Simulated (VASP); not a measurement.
# Sn8HPt4 (a cell with a defect) in VASP: further runs

The runs below take Sn8HPt4 (a cell with a defect) through single point, with LDA.

All numbers are computed with VASP 6.6.1; they aren't measurements. Logs are shortened: lines on timing, memory, paths and dates and some standing lists are left out, and cuts for length are marked.

### Step 1. The cell of the first run

The cell holds a defect, 13 atoms: a = 6.425 Å, b = 6.425 Å, c = 6.425 Å, α = 90.00°, β = 90.00°, γ = 90.00°.

### Step 2. Single point, LDA

INCAR

```
SYSTEM = Sn8HPt4
PREC = Accurate
ENCUT = 520
EDIFF = 1E-7
ISMEAR = -1
SIGMA = 0.15
LREAL = .FALSE.
LASPH = .TRUE.
NELM = 100
ALGO = Normal
ISIF = 2
LWAVE = .FALSE.
LCHARG = .FALSE.
GGA = CA
NBANDS = 88
```

KPOINTS

```
Automatic mesh
0
G
  3 3 3
  0 0 0
```

POSCAR

```
Sn8HPt4
1.0
    6.4250000000      0.0000000000      0.0000000000
    0.0000000000      6.4250000000      0.0000000000
    0.0000000000      0.0000000000      6.4250000000
Sn Pt H
8 4 1
Direct
    0.2853229572      0.2431750973      0.2843112840
    0.7447782101      0.7014630350      0.7464591440
    0.8117509728      0.7164824903      0.2303813230
    0.2262256809      0.2569027237      0.7571517510
    0.7192062257      0.1971050584      0.7780077821
    0.2593618677      0.7357976654      0.2332918288
    0.2876108949      0.7325291829      0.7381167315
    0.7971517510      0.2174319066      0.2575252918
    0.0171828794     -0.0193929961     -0.0401867704
    0.4915175097      0.5353618677      0.0041400778
    0.5302723735     -0.0418210117      0.4584124514
    0.0530428016      0.5173696498      0.5387392996
    0.5657587549      0.0501011673     -0.0444046693
```

Potentials or basis: VASP PAW LDA potentials, release 64 (Sn_d, Pt, H).

Started as:

```sh
$ cat potpaw_LDA.64/Sn_d/POTCAR potpaw_LDA.64/Pt/POTCAR potpaw_LDA.64/H/POTCAR > POTCAR
$ mpirun -np 1 vasp_std > vasp.out
```

OUTCAR:

```text
SYSTEM = Sn8HPt4
   PREC = Accurate
   ENCUT = 520
   EDIFF = 1E-7
   ISMEAR = -1
   LREAL = .FALSE.
   LASPH = .TRUE.
   NELM = 100
   ISIF = 2
   GGA = CA

 ion  position               nearest neighbor table
   1  0.285  0.243  0.284-  11 2.66  12 2.83  10 2.92   4 3.06   8 3.15   6 3.19   9 3.19   6 3.28
                             8 3.30   4 3.41
   2  0.745  0.701  0.746-  10 2.55  12 2.67  11 2.84   9 2.86   7 2.94   3 3.14   5 3.20   5 3.25
                             3 3.34   7 3.49
   3  0.812  0.716  0.230-   9 2.76  10 2.77  11 2.80  12 2.82   6 2.88   2 3.14   8 3.21   8 3.22
                             2 3.34   6 3.55
   4  0.226  0.257  0.757-  12 2.45   9 2.58  10 2.94   1 3.06   7 3.08   5 3.19   5 3.28  11 3.34
                             7 3.39   1 3.41
   5  0.719  0.197  0.778-  13 1.78   9 2.64  11 2.84  10 3.00   8 3.12   4 3.19   2 3.20   2 3.25
                             4 3.28  12 3.35   8 3.38
   6  0.259  0.736  0.233-  10 2.46  11 2.68  12 2.75   9 2.83   3 2.88   1 3.19   7 3.19   7 3.25
                             1 3.28   3 3.55
   7  0.288  0.733  0.738-  12 2.41  10 2.50   9 2.75  11 2.79   2 2.94   4 3.08   6 3.19   6 3.25
                             4 3.39   2 3.49
   8  0.797  0.217  0.258-  11 2.72   9 2.82  12 3.11   5 3.12   1 3.15   3 3.21   3 3.22  10 3.27
                             1 3.30   5 3.38
   9  0.017  0.981  0.960-   4 2.58   5 2.64   7 2.75   3 2.76   8 2.82   6 2.83   2 2.86   1 3.19

  10  0.492  0.535  0.004-   6 2.46   7 2.50   2 2.55   3 2.77   1 2.92   4 2.94   5 3.00   8 3.27

  11  0.530  0.958  0.458-   1 2.66   6 2.68   8 2.72   7 2.79   3 2.80   2 2.84   5 2.84   4 3.34

  12  0.053  0.517  0.539-   7 2.41   4 2.45   2 2.67   6 2.75   3 2.82   1 2.83   8 3.11   5 3.35

  13  0.566  0.050  0.956-   5 1.78

  LATTYP: Found a simple cubic cell.
 ALAT       =     6.4250000000

  Lattice vectors:

 A1 = (   6.4250000000,   0.0000000000,   0.0000000000)
 A2 = (   0.0000000000,   6.4250000000,   0.0000000000)
 A3 = (   0.0000000000,   0.0000000000,   6.4250000000)

Analysis of symmetry for initial positions (statically):
=====================================================================
 Subroutine PRICEL returns:
 Original cell was already a primitive cell.

 Routine SETGRP: Setting up the symmetry group for a
 simple cubic supercell.

 Subroutine GETGRP returns: Found  1 space group operations
 (whereof  1 operations were pure point group operations)
 out of a pool of 48 trial point group operations.

The static configuration has the point symmetry C_1 .

Analysis of symmetry for dynamics (positions and initial velocities):
=====================================================================
 Subroutine PRICEL returns:
 Original cell was already a primitive cell.

 Routine SETGRP: Setting up the symmetry group for a
 simple cubic supercell.

 Subroutine GETGRP returns: Found  1 space group operations
 (whereof  1 operations were pure point group operations)
 out of a pool of 48 trial point group operations.

The dynamic configuration has the point symmetry C_1 .

 Subroutine INISYM returns: Found  1 space group operations
 (whereof  1 operations are pure point group operations),
 and found     1 'primitive' translations

----------------------------------------------------------------------------------------

                                     Primitive cell

  volume of cell :     265.2280

  direct lattice vectors                    reciprocal lattice vectors
     6.425000000  0.000000000  0.000000000     0.155642023  0.000000000  0.000000000
     0.000000000  6.425000000  0.000000000     0.000000000  0.155642023  0.000000000
     0.000000000  0.000000000  6.425000000     0.000000000  0.000000000  0.155642023

  length of vectors
     6.425000000  6.425000000  6.425000000     0.155642023  0.155642023  0.155642023

  position of ions in fractional coordinates (direct lattice)
     0.285322957  0.243175097  0.284311284
     0.744778210  0.701463035  0.746459144
     0.811750973  0.716482490  0.230381323
     0.226225681  0.256902724  0.757151751
     0.719206226  0.197105058  0.778007782
     0.259361868  0.735797665  0.233291829
     0.287610895  0.732529183  0.738116731
     0.797151751  0.217431907  0.257525292
     0.017182879  0.980607004  0.959813230
     0.491517510  0.535361868  0.004140078
     0.530272373  0.958178988  0.458412451
     0.053042802  0.517369650  0.538739300
     0.565758755  0.050101167  0.955595331

  ion indices of the primitive-cell ions
   primitive index   ion index
                 1           1
                 2           2
                 3           3
                 4           4
                 5           5
                 6           6
                 7           7
                 8           8
                 9           9
                10          10
                11          11
                12          12
                13          13

----------------------------------------------------------------------------------------

 KPOINTS: Automatic mesh

Automatic generation of k-mesh.
 Grid dimensions read from file:
 generate k-points for:    3    3    3

 Generating k-lattice:

  Cartesian coordinates                     Fractional coordinates (reciprocal lattice)
     0.051880674  0.000000000  0.000000000     0.333333333  0.000000000  0.000000000
     0.000000000  0.051880674  0.000000000     0.000000000  0.333333333  0.000000000
     0.000000000  0.000000000  0.051880674     0.000000000  0.000000000  0.333333333

  Length of vectors
     0.051880674  0.051880674  0.051880674

  Shift w.r.t. Gamma in fractional coordinates (k-lattice)
     0.000000000  0.000000000  0.000000000

 Subroutine IBZKPT returns following result:
 ===========================================

 Found     14 irreducible k-points:

 Following reciprocal coordinates:
            Coordinates               Weight
  0.000000  0.000000  0.000000      1.000000
  0.333333  0.000000  0.000000      2.000000
  0.000000  0.333333  0.000000      2.000000
  0.000000  0.000000  0.333333      2.000000
  0.333333  0.333333  0.000000      2.000000
  0.000000  0.333333  0.333333      2.000000
  0.333333  0.000000  0.333333      2.000000
 -0.333333  0.333333  0.000000      2.000000
 -0.333333  0.000000  0.333333      2.000000
  0.000000 -0.333333  0.333333      2.000000
  0.333333  0.333333  0.333333      2.000000
 -0.333333  0.333333  0.333333      2.000000
 -0.333333 -0.333333  0.333333      2.000000
  0.333333 -0.333333  0.333333      2.000000
   k-points           NKPTS =     14   k-points in BZ     NKDIM =     14   number of bands    NBANDS=     88
   number of dos      NEDOS =    301   number of ions     NIONS =     13
   total plane-waves  NPLWV = 110592
   dimension x,y,z NGX =    48 NGY =   48 NGZ =   48
   dimension x,y,z NGXF=    96 NGYF=   96 NGZF=   96
   ions per type =               8   4   1
   NGX,Y,Z   is equivalent  to a cutoff of  12.42, 12.42, 12.42 a.u.
   NGXF,Y,Z  is equivalent  to a cutoff of  24.84, 24.84, 24.84 a.u.
 SYSTEM =  Sn8HPt4
   PREC   = accura    normal or accurate (medium, high low for compatibility)
   ISTART =      0    job   : 0-new  1-cont  2-samecut
   ICHARG =      2    charge: 1-file 2-atom 10-const
   ISPIN  =      1    spin polarized calculation?
   LNONCOLLINEAR =      F non collinear calculations
   LSORBIT =      F    spin-orbit coupling
   LASPH  =      T    aspherical Exc in radial PAW
   ENCUT  =  520.0 eV  38.22 Ry    6.18 a.u.  11.95 11.95 11.95*2*pi/ulx,y,z
   NELM   =    100;   NELMIN=  2; NELMDL= -5     # of ELM steps
   EDIFF  = 0.1E-06   stopping-criterion for ELM
   LREAL  =      F    real-space projection
   EDIFFG = 0.1E-05   stopping-criterion for IOM
   NSW    =      0    number of steps for IOM
   IBRION =     -1    ionic relax: 0-MD 1-quasi-New 2-CG
   NFREE  =      0    steps in history (QN), initial steepest desc. (CG)
   ISIF   =      2    stress and relaxation
   ISYM   =      2    0-nonsym 1-usesym 2-fastsym
   POTIM  = 0.5000    time-step for ionic-motion
   TEBEG  =    0.0;   TEEND  =   0.0 temperature during run
   PSTRESS=    0.0 pullay stress
   NELECT =     153.0000    total number of electrons
   NUPDOWN=      -1.0000    fix difference up-down
   EMIN   =  10.00;   EMAX   =-10.00  energy-range for DOS
   EFERMI =   0.00;   METHOD = LEGACY
   ISMEAR =    -1;   SIGMA  =   0.15  broadening in eV -4-tet -1-fermi 0-gaus
   EFERMI_NEDOS =   21; number of points for ismear=-14 and -15
   IALGO  =     38    algorithm
   IMIX   =      4    mixing-type and parameters
     AMIX     =   0.40;   BMIX     =  1.00
     AMIX_MAG =   1.60;   BMIX_MAG =  1.00
  volume/ion in A,a.u.               =      20.40       137.68
  Fermi-wavevector in a.u.,A,eV,Ry     =   1.362800  2.575319 25.269070  1.857224
  Thomas-Fermi vector in A             =   2.489258
   LORBIT       =      0    0 simple, 1 ext, 2 COOP (PROOUT), +10 PAW based schemes
   GGA     = CA    functional components
   LHFCALC =     F    Hartree Fock is set to
   AEXX    =    0.0000 exact exchange contribution
   IVDW    =     0    specifies the selected vdW correction
   LEPSILON=     F    determine dielectric tensor
   LRPA    =     F    only Hartree local field effects (RPA)
 non-spin polarized calculation
  energy-cutoff  :      520.00
  volume of cell :      265.23
 maximum number of plane-waves:      7181
   NGX = 23   NGY = 23   NGZ = 23

 number of electron     152.9999990 magnetization

 Free energy of the ion-electron system (eV)
  ---------------------------------------------------
  ext. energy  EPLUGINS =         0.00000000
  ---------------------------------------------------
  free energy    TOTEN  =       -71.84816027 eV

  energy without entropy =      -71.51550097  energy(sigma->0) =      -71.68183062

 E-fermi :   9.3306     XC(G=0): -11.4342

 val. band max:        9.3066855195   @ k =  -0.3333   0.3333   0.3333
 cond. band min:       9.3494825678   @ k =   0.3333   0.3333   0.3333
 fundamental gap:      0.0427970483
 Fermi energy:         9.3306207113

 k-point     1 :       0.0000    0.0000    0.0000
  band No.  band energies     occupation
      1     -12.5933      2.00000
      2     -12.5607      2.00000
      3     -12.5461      2.00000
      4     -12.5114      2.00000
      5     -12.5068      2.00000
      6     -12.4831      2.00000
[... 80 lines left out ...]
     87      12.9403      0.00000
     88      13.2673      0.00000

 k-point     2 :       0.3333    0.0000    0.0000
  band No.  band energies     occupation
      1     -12.5633      2.00000
      2     -12.5484      2.00000
      3     -12.5260      2.00000
      4     -12.5022      2.00000
      5     -12.4959      2.00000
      6     -12.4752      2.00000
[... 1081 lines left out ...]
     87      12.7148      0.00000
     88      12.9468      0.00000

 k-point    14 :       0.3333   -0.3333    0.3333
  band No.  band energies     occupation
      1     -12.5354      2.00000
      2     -12.5211      2.00000
      3     -12.4964      2.00000
      4     -12.4802      2.00000
      5     -12.4736      2.00000
      6     -12.4553      2.00000
[... 80 lines left out ...]
     87      12.6159      0.00000
     88      12.7178      0.00000

------------------------ aborting loop because EDIFF is reached ----------------------------------------

  FORCE on cell =-STRESS in cart. coord.  units (eV):
  Direction    XX          YY          ZZ          XY          YZ          ZX
  --------------------------------------------------------------------------------------
  -------------------------------------------------------------------------------------
  Total       10.8374244      7.5808545      9.7837195     -1.5152118     -3.1233456      1.5122994
  in kB       65.4662202     45.7940808     59.1010474     -9.1530227    -18.8673643      9.1354295
  external PRESSURE =      56.7871161 kB  Pullay stress =       0.0000000 kB

 VOLUME and BASIS-vectors are now :
 -----------------------------------------------------------------------------
  energy-cutoff  :      520.00
  volume of cell :      265.23
      direct lattice vectors                 reciprocal lattice vectors
     6.425000000  0.000000000  0.000000000     0.155642023  0.000000000  0.000000000
     0.000000000  6.425000000  0.000000000     0.000000000  0.155642023  0.000000000
     0.000000000  0.000000000  6.425000000     0.000000000  0.000000000  0.155642023

 POSITION                                       TOTAL-FORCE (eV/Angst)
 -----------------------------------------------------------------------------------
      1.83320      1.56240      1.82670         0.116273      0.014804     -0.945533
      4.78520      4.50690      4.79600         1.335750      0.882947     -0.848857
      5.21550      4.60340      1.48020        -1.092531      0.131398      0.470575
      1.45350      1.65060      4.86470         1.328587     -1.470397      1.391353
      4.62090      1.26640      4.99870        -0.682892      0.200042     -0.423279
      1.66640      4.72750      1.49890        -0.311342      1.405013      0.875401
      1.84790      4.70650      4.74240         0.135730      3.166089      0.264090
      5.12170      1.39700      1.65460        -0.129519      0.361874      0.049999
      0.11040      6.30040      6.16680         0.565567     -0.457769      0.791795
      3.15800      3.43970      0.02660         1.430640     -3.169716      0.554524
      3.40700      6.15630      2.94530         0.429556      0.062240      0.565860
      0.34080      3.32410      3.46140        -2.516981     -0.738373     -3.150317
      3.63500      0.32190      6.13970        -0.608837     -0.388152      0.404389
 -----------------------------------------------------------------------------------
    total drift:                                0.000809     -0.000145      0.001278

  FREE ENERGIE OF THE ION-ELECTRON SYSTEM (eV)
  ---------------------------------------------------
  free  energy   TOTEN  =       -71.8481602717 eV

  energy  without entropy=      -71.5155009671  energy(sigma->0) =      -71.68183062
```

Run time: 7.3 min. Hardware: 1 thread of Intel Xeon Platinum 8259CL at 2.50GHz (Skylake/Cascade Lake), shared host; peak memory 0.4 GiB.

Results:

```
Free energy            : -71.8482 eV
Pressure               : 5.7 GPa
Largest force          : 4.099 eV/Å
Band gap on the k mesh : zero (an odd number of electrons rules out a gap without spin polarisation)
```

Forces in eV/Å, atoms in the order of the input:
```
Sn   0.116  0.015 -0.946
Sn   1.336  0.883 -0.849
Sn  -1.093  0.131  0.471
Sn   1.329 -1.470  1.391
Sn  -0.683  0.200 -0.423
Sn  -0.311  1.405  0.875
Sn   0.136  3.166  0.264
Sn  -0.130  0.362  0.050
Pt   0.566 -0.458  0.792
Pt   1.431 -3.170  0.555
Pt   0.430  0.062  0.566
Pt  -2.517 -0.738 -3.150
H   -0.609 -0.388  0.404
```

Levels at points of the mesh, in eV from the Fermi level:
| k point | band 74 | band 75 | band 76 | band 77 | band 78 | band 79 |
| --- | --- | --- | --- | --- | --- | --- |
| (0.00, 0.00, 0.00) | -2.15 | -1.00 | -0.78 | -0.64 | -0.48 | 1.28 |

Caveat: the atoms stand as in a frame of molecular dynamics; spin-orbit coupling is left out, which moves the levels of the heavy elements.

[end of part 1 of 2]
